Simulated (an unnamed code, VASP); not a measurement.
## One calculation of Si2Mo, two programs

```
Si Mo
1.0
     4.55081    0.00000    0.00000
    -2.27541    3.94112    0.00000
     0.00000    0.00000    6.53177
Si Mo
6 3
Direct
  0.16423 0.83577 0.83333
  0.32845 0.16423 0.16667
  0.83577 0.67155 0.50000
  0.83577 0.16423 0.83333
  0.67155 0.83577 0.16667
  0.16423 0.32845 0.50000
  0.50000 0.00000 0.50000
  0.00000 0.50000 0.16667
  0.50000 0.50000 0.83333
```

Alike in both runs: functional LDA; k mesh 9 × 9 × 6; occupations gaussian, width 0.01 eV; no spin polarisation.

The unnamed code relaxed the structure, and its values are those at the end. VASP's run is a single point on that final structure, the one shown.

|  | VASP | unnamed code |
| --- | --- | --- |
| version | VASP 6.6.1 | unnamed code |
| potentials or method | VASP PAW LDA potentials, release 64 (Si, Mo_sv), cutoff 500 eV | scalar-relativistic, plane waves, PAW |
| valence electrons in the cell | 66 | 66 |

VASP gave:

* gap on the k mesh at the Fermi level (eV): 0.15
* least direct gap on the mesh (eV): 0.58
* pressure (GPa): 0.6

Estimate the unnamed code's values.

gap on the k mesh at the Fermi level (eV): 0.15; least direct gap on the mesh (eV): 0.58; pressure (GPa): 0.0.

LDA's correlation is that of Perdew and Zunger in VASP and of Perdew and Wang (1992) in the unnamed code.

Run times:

- unnamed code: 12 s of wall time on 8 threads of an Intel Xeon at 2.5 GHz (Skylake/Cascade Lake), started by `dft run input.yaml --threads 8 --pin off --max-ram 24576MiB --backend cpu --events-out ev --progress --plain --runs-dir out`.

Each run was timed once on a host shared with other jobs, which can slow it. The unnamed code's time covers its whole relaxation, of 2 steps. The unnamed code was a development build.
